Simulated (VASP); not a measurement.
# MoS2 in VASP: notebook

MoS2 is run at these levels: PBE+D3(BJ); tasks: single point.

All numbers are computed with VASP 6.6.1; they aren't measurements. Logs are shortened: lines on timing, memory, paths and dates and some standing lists are left out, and cuts for length are marked.

**1. The cell of the first run**

The cell holds a slab with vacuum, 6 atoms: a = 3.154 Å, b = 3.154 Å, c = 23.770 Å, α = 90.00°, β = 90.00°, γ = 120.00°.

**2. Single point, PBE+D3(BJ)**

Contents of INCAR:

```
  PREC = Accurate
  ENCUT = 400
  EDIFF = 1E-6
  ISMEAR = 0
  SIGMA = 0.05
  LREAL = False
  LASPH = True
  NELM = 120
  ALGO = Normal
  ISIF = 2
  LWAVE = False
  LCHARG = False
  LDIPOL = True
  IDIPOL = 3
  DIPOL = 0.5 0.5 0.389
  GGA = PE
  IVDW = 12
  NBANDS = 35
  GGA_COMPAT = False
  NELMDL = -8
```

Contents of KPOINTS:

```
regular mesh
0
Gamma
  9 9 1
```

Contents of POSCAR:

```
MoS2
1.0
    3.1540344390      0.0000000000      0.0000000000
   -1.5770172195      2.7314739486      0.0000000000
    0.0000000000      0.0000000000     23.7698274688
Mo S
2 4
Direct
    0.0000000000      0.0000000000      0.2552587677
    0.6666666667      1.3333333333      0.5234522892
    0.3333333333      0.6666666667      0.3212018995
    0.3333333333      0.6666666667      0.1893156358
    0.3333333333      0.6666666667      0.5893954210
    0.3333333333      0.6666666667      0.4575091573
```

Potentials or basis: VASP PAW PBE potentials, release 64 (Mo_sv, S).

The run is started by

```
$ cat potpaw_PBE.64/Mo_sv/POTCAR potpaw_PBE.64/S/POTCAR > POTCAR
$ mpirun -np 1 vasp_std > vasp.out
```

OUTCAR:

```text
PREC = Accurate
   ENCUT = 400
   EDIFF = 1E-6
   ISMEAR = 0
   LREAL = False
   LASPH = True
   NELM = 120
   ISIF = 2
   GGA = PE
   IVDW = 12
   NELMDL = -8
 IVDW          = 12

 ion  position               nearest neighbor table
   1  0.000  0.000  0.255-   3 2.40   3 2.40   3 2.40   4 2.40   4 2.40   4 2.40
   2  0.667  0.333  0.523-   5 2.40   5 2.40   5 2.40   6 2.40   6 2.40   6 2.40
   3  0.333  0.667  0.321-   1 2.40   1 2.40   1 2.40
   4  0.333  0.667  0.189-   1 2.40   1 2.40   1 2.40
   5  0.333  0.667  0.589-   2 2.40   2 2.40   2 2.40
   6  0.333  0.667  0.458-   2 2.40   2 2.40   2 2.40

  LATTYP: Found a hexagonal cell.
 ALAT       =     3.1540344390
 C/A-ratio  =     7.5363246434

  Lattice vectors:

 A1 = (   3.1540344390,   0.0000000000,   0.0000000000)
 A2 = (  -1.5770172195,   2.7314739486,   0.0000000000)
 A3 = (   0.0000000000,   0.0000000000,  23.7698274688)

Analysis of symmetry for initial positions (statically):
=====================================================================
 Subroutine PRICEL returns:
 Original cell was already a primitive cell.

 Routine SETGRP: Setting up the symmetry group for a
 hexagonal supercell.

 Subroutine GETGRP returns: Found 12 space group operations
 (whereof  6 operations were pure point group operations)
 out of a pool of 24 trial point group operations.

The static configuration has the point symmetry C_3v.
 The point group associated with its full space group is D_3d.

Analysis of symmetry for dynamics (positions and initial velocities):
=====================================================================
 Subroutine PRICEL returns:
 Original cell was already a primitive cell.

 Routine SETGRP: Setting up the symmetry group for a
 hexagonal supercell.

 Subroutine GETGRP returns: Found 12 space group operations
 (whereof  6 operations were pure point group operations)
 out of a pool of 24 trial point group operations.

The dynamic configuration has the point symmetry C_3v.
 The point group associated with its full space group is D_3d.

 Subroutine INISYM returns: Found 12 space group operations
 (whereof  6 operations are pure point group operations),
 and found     1 'primitive' translations

----------------------------------------------------------------------------------------

                                     Primitive cell

  volume of cell :     204.7809

  direct lattice vectors                    reciprocal lattice vectors
     3.154034439  0.000000000  0.000000000     0.317054243  0.183051352  0.000000000
    -1.577017220  2.731473949  0.000000000     0.000000000  0.366102705  0.000000000
     0.000000000  0.000000000 23.769827469     0.000000000  0.000000000  0.042070141

  length of vectors
     3.154034439  3.154034439 23.769827469     0.366102705  0.366102705  0.042070141

  position of ions in fractional coordinates (direct lattice)
     0.000000000  0.000000000  0.255258768
     0.666666667  0.333333333  0.523452289
     0.333333333  0.666666667  0.321201899
     0.333333333  0.666666667  0.189315636
     0.333333333  0.666666667  0.589395421
     0.333333333  0.666666667  0.457509157

  ion indices of the primitive-cell ions
   primitive index   ion index
                 1           1
                 2           2
                 3           3
                 4           4
                 5           5
                 6           6

----------------------------------------------------------------------------------------

 KPOINTS: regular mesh

Automatic generation of k-mesh.
 Grid dimensions read from file:
 generate k-points for:    9    9    1

 Generating k-lattice:

  Cartesian coordinates                     Fractional coordinates (reciprocal lattice)
     0.035228249  0.020339039  0.000000000     0.111111111  0.000000000  0.000000000
     0.000000000  0.040678078  0.000000000     0.000000000  0.111111111  0.000000000
     0.000000000  0.000000000  0.042070141     0.000000000  0.000000000  1.000000000

  Length of vectors
     0.040678078  0.040678078  0.042070141

  Shift w.r.t. Gamma in fractional coordinates (k-lattice)
     0.000000000  0.000000000  0.000000000

 Subroutine IBZKPT returns following result:
 ===========================================

 Found     12 irreducible k-points:

 Following reciprocal coordinates:
            Coordinates               Weight
  0.000000  0.000000  0.000000      1.000000
  0.111111  0.000000  0.000000      6.000000
  0.222222  0.000000  0.000000      6.000000
  0.333333  0.000000  0.000000      6.000000
  0.444444  0.000000  0.000000      6.000000
  0.111111  0.111111  0.000000      6.000000
  0.222222  0.111111  0.000000     12.000000
  0.333333  0.111111  0.000000     12.000000
  0.444444  0.111111  0.000000      6.000000
  0.222222  0.222222  0.000000      6.000000
  0.333333  0.222222  0.000000     12.000000
  0.333333  0.333333  0.000000      2.000000
   k-points           NKPTS =     12   k-points in BZ     NKDIM =     12   number of bands    NBANDS=     35
   number of dos      NEDOS =    301   number of ions     NIONS =      6
   total plane-waves  NPLWV =  92160
   dimension x,y,z NGX =    24 NGY =   24 NGZ =  160
   dimension x,y,z NGXF=    48 NGYF=   48 NGZF=  320
   ions per type =               2   4
   NGX,Y,Z   is equivalent  to a cutoff of  12.65, 12.65, 11.19 a.u.
   NGXF,Y,Z  is equivalent  to a cutoff of  25.30, 25.30, 22.38 a.u.
 SYSTEM =  unknown system
   PREC   = accura    normal or accurate (medium, high low for compatibility)
   ISTART =      0    job   : 0-new  1-cont  2-samecut
   ICHARG =      2    charge: 1-file 2-atom 10-const
   ISPIN  =      1    spin polarized calculation?
   LNONCOLLINEAR =      F non collinear calculations
   LSORBIT =      F    spin-orbit coupling
   LASPH  =      T    aspherical Exc in radial PAW
   ENCUT  =  400.0 eV  29.40 Ry    5.42 a.u.   5.14  5.14 38.76*2*pi/ulx,y,z
   NELM   =    120;   NELMIN=  2; NELMDL= -8     # of ELM steps
   EDIFF  = 0.1E-05   stopping-criterion for ELM
   LREAL  =      F    real-space projection
   EDIFFG = 0.1E-04   stopping-criterion for IOM
   NSW    =      0    number of steps for IOM
   IBRION =     -1    ionic relax: 0-MD 1-quasi-New 2-CG
   NFREE  =      0    steps in history (QN), initial steepest desc. (CG)
   ISIF   =      2    stress and relaxation
   ISYM   =      2    0-nonsym 1-usesym 2-fastsym
   POTIM  = 0.5000    time-step for ionic-motion
   TEBEG  =    0.0;   TEEND  =   0.0 temperature during run
   PSTRESS=    0.0 pullay stress
   NELECT =      52.0000    total number of electrons
   NUPDOWN=      -1.0000    fix difference up-down
   EMIN   =  10.00;   EMAX   =-10.00  energy-range for DOS
   EFERMI =   0.00;   METHOD = LEGACY
   ISMEAR =     0;   SIGMA  =   0.05  broadening in eV -4-tet -1-fermi 0-gaus
   EFERMI_NEDOS =   21; number of points for ismear=-14 and -15
   IALGO  =     38    algorithm
   IMIX   =      4    mixing-type and parameters
     AMIX     =   0.40;   BMIX     =  1.00
     AMIX_MAG =   1.60;   BMIX_MAG =  1.00
  volume/ion in A,a.u.               =      34.13       230.32
  Fermi-wavevector in a.u.,A,eV,Ry     =   1.036683  1.959047 14.622348  1.074712
  Thomas-Fermi vector in A             =   2.171086
   LORBIT       =      0    0 simple, 1 ext, 2 COOP (PROOUT), +10 PAW based schemes
   GGA     = PE    functional components
   LHFCALC =     F    Hartree Fock is set to
   AEXX    =    0.0000 exact exchange contribution
   IVDW    =    12    specifies the selected vdW correction
   LEPSILON=     F    determine dielectric tensor
   LRPA    =     F    only Hartree local field effects (RPA)
 non-spin polarized calculation
 Gauss-broadening in eV      SIGMA  =   0.05
  energy-cutoff  :      400.00
  volume of cell :      204.78
 maximum number of plane-waves:      3743
 NGX is ok and might be reduce to    24
   NGX = 11   NGY = 11   NGZ = 77

 dipolmoment           0.000000      0.000000      0.000099 electrons x Angstroem

 number of electron      52.0000004 magnetization

 dipolmoment           0.000000      0.000000     -0.000002 electrons x Angstroem

 Free energy of the ion-electron system (eV)
  ---------------------------------------------------
  ext. energy  EPLUGINS =         0.00000000
  ---------------------------------------------------
  free energy    TOTEN  =       -43.57767139 eV

  energy without entropy =      -43.57767139  energy(sigma->0) =      -43.57767139

 E-fermi :   1.5109     XC(G=0):  -6.0861

 val. band max:        1.1508932258   @ k =   0.0000   0.0000   0.0000
 cond. band min:       2.5476407467   @ k =   0.3333   0.3333   0.0000
 fundamental gap:      1.3967475209
 Fermi energy:         1.5108937216

 k-point     1 :       0.0000    0.0000    0.0000
  band No.  band energies     occupation
      1     -60.0595      2.00000
      2     -60.0595      2.00000
      3     -34.2260      2.00000
      4     -34.2258      2.00000
      5     -33.9828      2.00000
      6     -33.9828      2.00000
[... 27 lines left out ...]
     34       3.8797      0.00000
     35       6.1647      0.00000

 k-point     2 :       0.1111    0.0000    0.0000
  band No.  band energies     occupation
      1     -60.0546      2.00000
      2     -60.0546      2.00000
      3     -34.2164      2.00000
      4     -34.2162      2.00000
      5     -34.0314      2.00000
      6     -34.0313      2.00000
[... 27 lines left out ...]
     34       3.9436      0.00000
     35       6.4374      0.00000
[... 340 lines left out ...]
     34       5.6408      0.00000
     35       7.3874      0.00000

 k-point    12 :       0.3333    0.3333    0.0000
  band No.  band energies     occupation
      1     -60.0120      2.00000
      2     -60.0119      2.00000
      3     -34.2884      2.00000
      4     -34.2884      2.00000
      5     -34.2429      2.00000
      6     -34.2429      2.00000
[... 27 lines left out ...]
     34       5.9709      0.00000
     35       7.7513      0.00000

------------------------ aborting loop because EDIFF is reached ----------------------------------------

 vacuum level on the upper side and lower side of the slab       (xc-potential included)        -0.162        -0.163

 Edisp (eV)   -2.18728

 E8    (eV) :    -0.9126

  FORCE on cell =-STRESS in cart. coord.  units (eV):
  Direction    XX          YY          ZZ          XY          YZ          ZX
  --------------------------------------------------------------------------------------
  -------------------------------------------------------------------------------------
  Total      -0.43178    -0.43178     0.13598     0.00000    -0.00000    -0.00000
  in kB      -3.37820    -3.37820     1.06389     0.00000    -0.00000    -0.00000
  external pressure =       -1.90 kB  Pullay stress =        0.00 kB

 VOLUME and BASIS-vectors are now :
 -----------------------------------------------------------------------------
  energy-cutoff  :      400.00
  volume of cell :      204.78
      direct lattice vectors                 reciprocal lattice vectors
     3.154034439  0.000000000  0.000000000     0.317054243  0.183051352  0.000000000
    -1.577017220  2.731473949  0.000000000     0.000000000  0.366102705  0.000000000
     0.000000000  0.000000000 23.769827469     0.000000000  0.000000000  0.042070141

 POSITION                                       TOTAL-FORCE (eV/Angst)
 -----------------------------------------------------------------------------------
      0.00000      0.00000      6.06746         0.000000     -0.000000      0.009828
      1.57702      0.91049     12.44237        -0.000000      0.000000     -0.009828
     -0.00000      1.82098      7.63491        -0.000000     -0.000000     -0.191910
     -0.00000      1.82098      4.50000        -0.000000     -0.000000      0.016268
     -0.00000      1.82098     14.00983        -0.000000     -0.000000     -0.016268
     -0.00000      1.82098     10.87491         0.000000      0.000000      0.191910
 -----------------------------------------------------------------------------------
    total drift:                                0.000000     -0.000000     -0.000010

  FREE ENERGIE OF THE ION-ELECTRON SYSTEM (eV)
  ---------------------------------------------------
  free  energy   TOTEN  =       -45.7649485757 eV

  energy  without entropy=      -45.7649485757  energy(sigma->0) =      -45.76494858

 vacuum level on the upper side and lower side of the slab         6.544         6.543
```

It took 2.7 min on 1 thread of Intel Xeon 8259CL, shared host; peak memory 0.29 GiB.

Results:

* Free energy: -45.7649 eV
* Largest force: 0.192 eV/Å
* Band gap on the k mesh: 1.40 eV (least direct gap 1.78 eV)
* Dispersion energy per atom: -0.365 eV

Forces in eV/Å, atoms in the order of the input:
```
Mo   0.000  0.000  0.010
Mo   0.000  0.000 -0.010
S    0.000  0.000 -0.192
S    0.000  0.000  0.016
S    0.000  0.000 -0.016
S    0.000  0.000  0.192
```

(Continued in part 2 of 3.)
